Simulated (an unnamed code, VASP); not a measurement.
## Mg2Si: VASP beside the unnamed code

```xyz
3
Lattice="0.0000 3.1650 3.1650 3.1650 0.0000 3.1650 3.1650 3.1650 0.0000" Properties=species:S:1:pos:R:3 pbc="T T T"
Si    0.0000    0.0000    0.0000
Mg    1.5825    1.5825    1.5825
Mg    4.7475    4.7475    4.7475
```

Alike in both runs: task single point; functional PBE; dispersion D3(BJ); k mesh 6 × 6 × 6; occupations gaussian, width 0.1 eV; no spin polarisation.

```csv
,VASP,unnamed code
version,VASP 6.6.1,unnamed code
potentials or method,"VASP PAW PBE potentials, release 64 (Si, Mg)","scalar-relativistic, plane waves, PAW"
plane-wave cutoff (eV),600,420
valence electrons in the cell,8,24
```

VASP gave:

```
gap on the k mesh at the Fermi level (eV) : 0.19
least direct gap on the mesh (eV)         : 1.93
pressure (GPa)                            : -1.6
```

**Question.** Estimate the unnamed code's values.

**Answer.** gap on the k mesh at the Fermi level (eV): 0.19; least direct gap on the mesh (eV): 1.93; pressure (GPa): -1.5.

VASP's potentials hold 8 valence electrons a cell and the unnamed code's 24, so a difference there can come from the potentials and not from the codes.

Time and hardware:

|  | VASP | unnamed code |
| --- | --- | --- |
| wall time | not given | 0.91 s |
| run on | 1 core | 4 threads |
| processor | Intel Xeon Platinum 8259CL (Skylake/Cascade Lake) | Intel Xeon at 2.7 GHz |
| launch command | `mpirun -np 1 vasp_std > vasp.out` | `dft run input.yaml --threads 4 --pin off --max-ram 12288MiB --backend cpu --events-out ev --progress --plain --runs-dir out` |

Each run was timed once on a host shared with other jobs, which can slow it. A run may also have computed things that aren't shown. The unnamed code was a development build. These times show the scale of the cost.
